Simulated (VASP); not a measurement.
A run of VASP 6.6.1 is set up as follows.

File INCAR:

```
ALGO = Normal
EDIFF = 1E-7
ENCUT = 520
GGA = PS
ISIF = 2
ISMEAR = -1
LASPH = True
LCHARG = True
LELF = True
LREAL = False
LVHAR = True
LWAVE = False
NBANDS = 32
NELM = 60
PREC = Accurate
SIGMA = 0.08
```

The input KPOINTS:

```
k-points
0
Gamma
  5 5 5
```

Contents of POSCAR:

```
NbCd3
1.0
    4.2150000000      0.0000000000      0.0000000000
    0.0000000000      4.2150000000      0.0000000000
    0.0000000000      0.0000000000      4.2150000000
Nb Cd
1 3
Direct
   -0.0173599051      0.0274588375      0.0204284698
   -0.0070671412      0.4715558719      0.5190944247
    0.4906182681     -0.0044868327      0.4806033215
    0.5158289442      0.5077795967     -0.0212609727
```

Potentials or basis: VASP PAW PBE potentials, release 64 (Nb_sv, Cd).

Run with:

```sh
$ cat potpaw_PBE.64/Nb_sv/POTCAR potpaw_PBE.64/Cd/POTCAR > POTCAR
$ mpirun -np 1 vasp_std > vasp.out
```

(1) Predict the pressure.

(2) What does it give for the band gap on the k mesh?

(3) Predict the largest force.

## Answers

(1) 4.0 GPa.

(2) zero (an odd number of electrons rules out a gap without spin polarisation).

(3) 1.792 eV/Å.

Caveat: the cell stands under pressure; the PAW data sets were made with another functional, which shifts forces and pressure a little.

Run time: the PBEsol single point behind this (4 atoms in its input) took 96 s of wall time on one MPI rank of Intel Xeon Platinum 8488C (Sapphire Rapids). The host was shared with other jobs.
